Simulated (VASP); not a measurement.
# MgSi11N15 (a cell with a defect) in VASP: further runs

Aim: see how the results for MgSi11N15 (a cell with a defect) move with the level of theory and the settings. Levels: LDA, PBE, PBEsol. Tasks: single point.

Everything below comes from runs of VASP 6.6.1. Logs are shortened: lines on timing, memory, paths and dates and some standing lists are left out, and cuts for length are marked.

### 1 The cell of the first run

The cell holds a defect, 27 atoms: a = 7.663 Å, b = 7.663 Å, c = 5.852 Å, α = 90.00°, β = 90.00°, γ = 120.00°.

### 2 Single point, LDA

The input, INCAR:

```
SYSTEM = MgSi11N15
  PREC = Accurate
  ENCUT = 520
  EDIFF = 1E-6
  ISMEAR = -1
  SIGMA = 0.01
  LREAL = .False.
  LASPH = .True.
  NELM = 120
  ALGO = Normal
  ISIF = 2
  LWAVE = .False.
  LCHARG = .True.
  GGA = CA
  LELF = .True.
  LVHAR = .True.
  NELECT = 120.0
  NBANDS = 80
  GGA_COMPAT = .False.
```

The input, KPOINTS:

```
Automatic mesh
0
Gamma
  1 1 1
  0.25 0.25 0.25
```

The input, POSCAR:

```
MgSi11N15
1.0
    7.6633883300      0.0000000000      0.0000000000
   -3.8316941700      6.6366889800      0.0000000000
    0.0000000000      0.0000000000      5.8522780000
Si N Mg
11 15 1
Direct
    0.2389315300      0.8308517100      0.3706235100
    0.4041363500      0.2413123500      0.1244218900
    0.8314361400      0.6107293200      0.1297954000
    0.1801121700      0.4114121400      0.3681137600
    0.6002835200      0.7786704700      0.3751279200
    0.7707535800      0.1859202700      0.1276993800
    0.2375276100      0.8279152900      0.8816924800
    0.8349300300      0.6083737600      0.6279019500
    0.1816673300      0.4106904500      0.8781216700
    0.6009372400      0.7789594300      0.8756884100
    0.7873288300      0.1833311300      0.6267361100
    0.3390185800      0.6749537200      0.3691446200
    0.6698190800      0.3482878400      0.1350578800
    0.9788699600      0.6926883200      0.3785394200
    0.3150045400      0.9812392800      0.1241668200
    0.6771961000      0.7148961000      0.1254860800
    0.3288282100      0.3095869900      0.3588672300
    0.0291304600      0.3514013000      0.1226748600
    0.7017891500      0.0392464800      0.3777861600
    0.3394761900      0.6746316900      0.8730884900
    0.9779157300      0.6918924900      0.8786618200
    0.7070301400      1.3528716700      0.6271464800
    0.6744518800      0.7089007800      0.6256802500
    0.3297231300      0.3093197100      0.8898226500
    0.0470218300      0.3306458700      0.6228147000
    0.7027743700      0.0400892300      0.8762307100
    0.4097457600      0.2192876300      0.6243434500
```

Potentials or basis: VASP PAW LDA potentials, release 64 (Si, N, Mg).

Run with:

```
cat potpaw_LDA.64/Si/POTCAR potpaw_LDA.64/N/POTCAR potpaw_LDA.64/Mg/POTCAR > POTCAR
mpirun -np 1 vasp_std > vasp.out
```

OUTCAR:

```text
SYSTEM = MgSi11N15
   PREC = Accurate
   ENCUT = 520
   EDIFF = 1E-6
   ISMEAR = -1
   LREAL = .False.
   LASPH = .True.
   NELM = 120
   ISIF = 2
   GGA = CA
   NELECT = 120.0

 ion  position               nearest neighbor table
   1  0.239  0.831  0.371-  12 1.71  14 1.73  15 1.75   7 2.86  27 2.98   5 2.99   7 2.99   4 3.01
                             3 3.05   8 3.08   2 3.10
   2  0.404  0.241  0.124-  24 1.67  17 1.67  15 1.75  13 1.78  27 2.93  27 2.93   9 2.98   4 2.99
                             6 3.04   3 3.08   1 3.10   7 3.10
   3  0.831  0.611  0.130-  16 1.73  14 1.76  13 1.76  21 1.76   8 2.92   8 2.94   5 3.02  10 3.04
                             6 3.05   1 3.05   7 3.06   2 3.08
   4  0.180  0.411  0.368-  17 1.67  25 1.74  18 1.76  12 1.76   9 2.87   9 2.98   2 2.99   1 3.01
                            11 3.02   5 3.04   6 3.06  27 3.18
   5  0.600  0.779  0.375-  16 1.73  19 1.74  12 1.75  23 1.75  10 2.92  10 2.93   1 2.99   3 3.02
                             4 3.04  11 3.07   6 3.08   8 3.08
   6  0.771  0.186  0.128-  18 1.74  19 1.76  26 1.76  13 1.76  11 2.92  11 2.94   2 3.04   3 3.05
                             4 3.06   5 3.08  10 3.09   9 3.10
   7  0.238  0.828  0.882-  20 1.71  21 1.72  15 1.75   1 2.86  10 2.99   1 2.99   9 3.01  27 3.01
                             8 3.06   3 3.06   2 3.10
   8  0.835  0.608  0.628-  22 1.70  14 1.75  23 1.75  21 1.75   3 2.92   3 2.94   7 3.06  10 3.06
                             5 3.08   1 3.08  11 3.09  27 3.13
   9  0.182  0.411  0.878-  24 1.67  25 1.74  18 1.76  20 1.76   4 2.87   2 2.98   4 2.98   7 3.01
[... 8 lines left out ...]
  15  0.315  0.981  0.124-   7 1.75   1 1.75   2 1.75
  16  0.677  0.715  0.125-   3 1.73  10 1.73   5 1.73
  17  0.329  0.310  0.359-   2 1.67   4 1.67  27 1.93
  18  0.029  0.351  0.123-   6 1.74   4 1.76   9 1.76
  19  0.702  0.039  0.378-   5 1.74  11 1.75   6 1.76
  20  0.339  0.675  0.873-   7 1.71  10 1.75   9 1.76
  21  0.978  0.692  0.879-   7 1.72   8 1.75   3 1.76
  22  0.707  0.353  0.627-  11 1.69   8 1.70  27 1.98
  23  0.674  0.709  0.626-  10 1.75   8 1.75   5 1.75
  24  0.330  0.309  0.890-   9 1.67   2 1.67  27 1.92
  25  0.047  0.331  0.623-  11 1.73   4 1.74   9 1.74
  26  0.703  0.040  0.876-  11 1.75  10 1.75   6 1.76
  27  0.410  0.219  0.624-  24 1.92  17 1.93  22 1.98   2 2.93   2 2.93   1 2.98   7 3.01  11 3.04
                             8 3.13   9 3.16   4 3.18

  LATTYP: Found a hexagonal cell.
 ALAT       =     7.6633883300
 C/A-ratio  =     0.7636671597

  Lattice vectors:

 A1 = (   7.6633883300,   0.0000000000,   0.0000000000)
 A2 = (  -3.8316941700,   6.6366889800,   0.0000000000)
 A3 = (   0.0000000000,   0.0000000000,   5.8522780000)

Analysis of symmetry for initial positions (statically):
=====================================================================
 Subroutine PRICEL returns:
 Original cell was already a primitive cell.

 Routine SETGRP: Setting up the symmetry group for a
 hexagonal supercell.

 Subroutine GETGRP returns: Found  1 space group operations
 (whereof  1 operations were pure point group operations)
 out of a pool of 24 trial point group operations.

The static configuration has the point symmetry C_1 .

Analysis of symmetry for dynamics (positions and initial velocities):
=====================================================================
 Subroutine PRICEL returns:
 Original cell was already a primitive cell.

 Routine SETGRP: Setting up the symmetry group for a
 hexagonal supercell.

 Subroutine GETGRP returns: Found  1 space group operations
 (whereof  1 operations were pure point group operations)
 out of a pool of 24 trial point group operations.

The dynamic configuration has the point symmetry C_1 .

 Subroutine INISYM returns: Found  1 space group operations
 (whereof  1 operations are pure point group operations),
 and found     1 'primitive' translations

----------------------------------------------------------------------------------------

                                     Primitive cell

  volume of cell :     297.6441

  direct lattice vectors                    reciprocal lattice vectors
     7.663388330  0.000000000  0.000000000     0.130490582  0.075338772  0.000000000
    -3.831694170  6.636688980  0.000000000     0.000000000  0.150677545  0.000000000
     0.000000000  0.000000000  5.852278000     0.000000000  0.000000000  0.170873632

  length of vectors
     7.663388330  7.663388339  5.852278000     0.150677545  0.150677545  0.170873632

  position of ions in fractional coordinates (direct lattice)
     0.238931530  0.830851710  0.370623510
     0.404136350  0.241312350  0.124421890
     0.831436140  0.610729320  0.129795400
     0.180112170  0.411412140  0.368113760
     0.600283520  0.778670470  0.375127920
     0.770753580  0.185920270  0.127699380
[... 19 lines left out ...]
     0.702774370  0.040089230  0.876230710
     0.409745760  0.219287630  0.624343450

  ion indices of the primitive-cell ions
   primitive index   ion index
                 1           1
                 2           2
                 3           3
                 4           4
                 5           5
                 6           6
[... 19 lines left out ...]
                26          26
                27          27

----------------------------------------------------------------------------------------

 KPOINTS: Automatic mesh

Automatic generation of k-mesh.
 Grid dimensions read from file:
 generate k-points for:    1    1    1

 Generating k-lattice:

  Cartesian coordinates                     Fractional coordinates (reciprocal lattice)
     0.130490582  0.075338772  0.000000000     1.000000000  0.000000000  0.000000000
     0.000000000  0.150677545  0.000000000     0.000000000  1.000000000  0.000000000
     0.000000000  0.000000000  0.170873632     0.000000000  0.000000000  1.000000000

  Length of vectors
     0.150677545  0.150677545  0.170873632

  Shift w.r.t. Gamma in fractional coordinates (k-lattice)
     0.250000000  0.250000000  0.250000000

 Subroutine IBZKPT returns following result:
 ===========================================

 Found      6 irreducible k-points:

 Following reciprocal coordinates:
            Coordinates               Weight
  0.250000  0.250000  0.250000      2.000000
 -0.250000  0.500000  0.250000      2.000000
  0.500000  0.250000  0.250000      2.000000
 -0.250000 -0.250000  0.250000      2.000000
  0.250000  0.500000  0.250000      2.000000
  0.500000 -0.250000  0.250000      2.000000
   k-points           NKPTS =      6   k-points in BZ     NKDIM =      6   number of bands    NBANDS=     80
   number of dos      NEDOS =    301   number of ions     NIONS =     27
   total plane-waves  NPLWV = 172800
   dimension x,y,z NGX =    60 NGY =   60 NGZ =   48
   dimension x,y,z NGXF=   120 NGYF=  120 NGZF=   96
   ions per type =              11  15   1
   NGX,Y,Z   is equivalent  to a cutoff of  13.02, 13.02, 13.64 a.u.
   NGXF,Y,Z  is equivalent  to a cutoff of  26.03, 26.03, 27.27 a.u.
 SYSTEM =  MgSi11N15
   PREC   = accura    normal or accurate (medium, high low for compatibility)
   ISTART =      0    job   : 0-new  1-cont  2-samecut
   ICHARG =      2    charge: 1-file 2-atom 10-const
   ISPIN  =      1    spin polarized calculation?
   LNONCOLLINEAR =      F non collinear calculations
   LSORBIT =      F    spin-orbit coupling
   LASPH  =      T    aspherical Exc in radial PAW
   ENCUT  =  520.0 eV  38.22 Ry    6.18 a.u.  14.25 14.25 10.88*2*pi/ulx,y,z
   NELM   =    120;   NELMIN=  2; NELMDL= -5     # of ELM steps
   EDIFF  = 0.1E-05   stopping-criterion for ELM
   LREAL  =      F    real-space projection
   EDIFFG = 0.1E-04   stopping-criterion for IOM
   NSW    =      0    number of steps for IOM
   IBRION =     -1    ionic relax: 0-MD 1-quasi-New 2-CG
   NFREE  =      0    steps in history (QN), initial steepest desc. (CG)
   ISIF   =      2    stress and relaxation
   ISYM   =      2    0-nonsym 1-usesym 2-fastsym
   POTIM  = 0.5000    time-step for ionic-motion
   TEBEG  =    0.0;   TEEND  =   0.0 temperature during run
   PSTRESS=    0.0 pullay stress
   NELECT =     120.0000    total number of electrons
   NUPDOWN=      -1.0000    fix difference up-down
   EMIN   =  10.00;   EMAX   =-10.00  energy-range for DOS
   EFERMI =   0.00;   METHOD = LEGACY
   ISMEAR =    -1;   SIGMA  =   0.01  broadening in eV -4-tet -1-fermi 0-gaus
   EFERMI_NEDOS =   21; number of points for ismear=-14 and -15
   IALGO  =     38    algorithm
   IMIX   =      4    mixing-type and parameters
     AMIX     =   0.40;   BMIX     =  1.00
     AMIX_MAG =   1.60;   BMIX_MAG =  1.00
  volume/ion in A,a.u.               =      11.02        74.39
  Fermi-wavevector in a.u.,A,eV,Ry     =   1.209399  2.285432 19.900496  1.462645
  Thomas-Fermi vector in A             =   2.344977
   LORBIT       =      0    0 simple, 1 ext, 2 COOP (PROOUT), +10 PAW based schemes
   GGA     = CA    functional components
   LHFCALC =     F    Hartree Fock is set to
   AEXX    =    0.0000 exact exchange contribution
   IVDW    =     0    specifies the selected vdW correction
   LEPSILON=     F    determine dielectric tensor
   LRPA    =     F    only Hartree local field effects (RPA)
 non-spin polarized calculation
  energy-cutoff  :      520.00
  volume of cell :      297.64
 maximum number of plane-waves:      8005
 NGX is ok and might be reduce to    60
   NGX = 29   NGY = 29   NGZ = 21

 number of electron     120.0000002 magnetization

 Free energy of the ion-electron system (eV)
  ---------------------------------------------------
  ext. energy  EPLUGINS =         0.00000000
  ---------------------------------------------------
  free energy    TOTEN  =      -238.61902827 eV

  energy without entropy =     -238.61885833  energy(sigma->0) =     -238.61894330

 E-fermi :   5.4423     XC(G=0): -10.8556

 val. band max:        5.3807593261   @ k =   0.2500   0.2500   0.2500
 cond. band min:       5.4997727024   @ k =  -0.2500  -0.2500   0.2500
 fundamental gap:      0.1190133763
 Fermi energy:         5.4423182514

 k-point     1 :       0.2500    0.2500    0.2500
  band No.  band energies     occupation
      1     -11.4442      2.00000
      2     -11.0116      2.00000
      3     -10.6914      2.00000
      4     -10.2307      2.00000
      5      -9.9530      2.00000
      6      -9.7679      2.00000
[... 439 lines left out ...]
     71      11.9811      0.00000
     72      12.0466      0.00000
 [bands above 72 left out]

------------------------ aborting loop because EDIFF is reached ----------------------------------------

  FORCE on cell =-STRESS in cart. coord.  units (eV):
  Direction    XX          YY          ZZ          XY          YZ          ZX
  --------------------------------------------------------------------------------------
  -------------------------------------------------------------------------------------
  Total       -9.7532058    -20.7597918    -15.8449236     -1.6807400      0.2188743     -0.0952685
  in kB      -52.5001715   -111.7471172    -85.2910546     -9.0471935      1.1781705     -0.5128172
  external PRESSURE =     -83.1794478 kB  Pullay stress =       0.0000000 kB

 VOLUME and BASIS-vectors are now :
 -----------------------------------------------------------------------------
  energy-cutoff  :      520.00
  volume of cell :      297.64
      direct lattice vectors                 reciprocal lattice vectors
     7.663388330  0.000000000  0.000000000     0.130490582  0.075338772  0.000000000
    -3.831694170  6.636688980  0.000000000     0.000000000  0.150677545  0.000000000
     0.000000000  0.000000000  5.852278000     0.000000000  0.000000000  0.170873632

 POSITION                                       TOTAL-FORCE (eV/Angst)
 -----------------------------------------------------------------------------------
     -1.35254      5.51410      2.16899        -0.003729     -0.344653     -0.339518
      2.17242      1.60152      0.72815         0.094203      0.212619      0.157183
      4.03149      4.05322      0.75960        -0.061742     -0.128182     -0.154451
     -0.19614      2.73041      2.15430         0.080664     -0.017737      0.027362
      1.61658      5.16779      2.19535         0.054977     -0.098544      0.041767
      5.19419      1.23390      0.74733         0.083438      0.170868     -0.092644
[... 19 lines left out ...]
      5.23202      0.26606      5.12795        -0.020193      0.056212      0.010438
      2.29980      1.45534      3.65383         0.025880      0.349277     -0.048716
 -----------------------------------------------------------------------------------
    total drift:                                0.000058     -0.000373     -0.000145

  FREE ENERGIE OF THE ION-ELECTRON SYSTEM (eV)
  ---------------------------------------------------
  free  energy   TOTEN  =      -238.6190282659 eV

  energy  without entropy=     -238.6188583254  energy(sigma->0) =     -238.61894330
```

Run time: 4.8 min. Hardware: 1 thread of Intel Xeon 8481C, shared host; peak memory 0.38 GiB.

What came out:

```yaml
Free_energy: -238.6190 eV
Largest_force: 0.484 eV/Å
```

Forces in eV/Å, atoms in the order of the input:
```
Si  -0.004 -0.345 -0.340
Si   0.094  0.213  0.157
Si  -0.062 -0.128 -0.154
Si   0.081 -0.018  0.027
Si   0.055 -0.099  0.042
Si   0.083  0.171 -0.093
Si  -0.065 -0.228  0.292
Si  -0.080 -0.181  0.041
Si  -0.199 -0.008 -0.119
Si   0.036 -0.028 -0.027
Si  -0.014  0.196 -0.029
N   -0.099  0.086  0.158
N   -0.006  0.055 -0.283
N    0.180  0.099  0.040
N   -0.097 -0.208  0.090
N   -0.099 -0.013  0.073
N   -0.009 -0.029 -0.199
N   -0.005 -0.089  0.081
N    0.024  0.085 -0.027
N   -0.060  0.013  0.079
N    0.101 -0.028 -0.170
N    0.061  0.060  0.044
N    0.004  0.072 -0.017
N    0.134 -0.034  0.197
N   -0.060 -0.020  0.174
N   -0.020  0.056  0.010
Mg   0.026  0.349 -0.049
```

Levels at points of the mesh, in eV from the Fermi level:
| k point | band 57 | band 58 | band 59 | band 60 | band 61 | band 62 | band 63 | band 64 |
| --- | --- | --- | --- | --- | --- | --- | --- | --- |
| (0.25, 0.25, 0.25) | -0.62 | -0.40 | -0.26 | -0.06 | 0.08 | 2.74 | 4.59 | 5.25 |

Caveat: the cell carries a net charge on a neutralising background, which shifts energy and pressure; the cell is charged against a uniform background, so pressure and absolute levels hang on convention.

(Continued in part 2 of 2.)
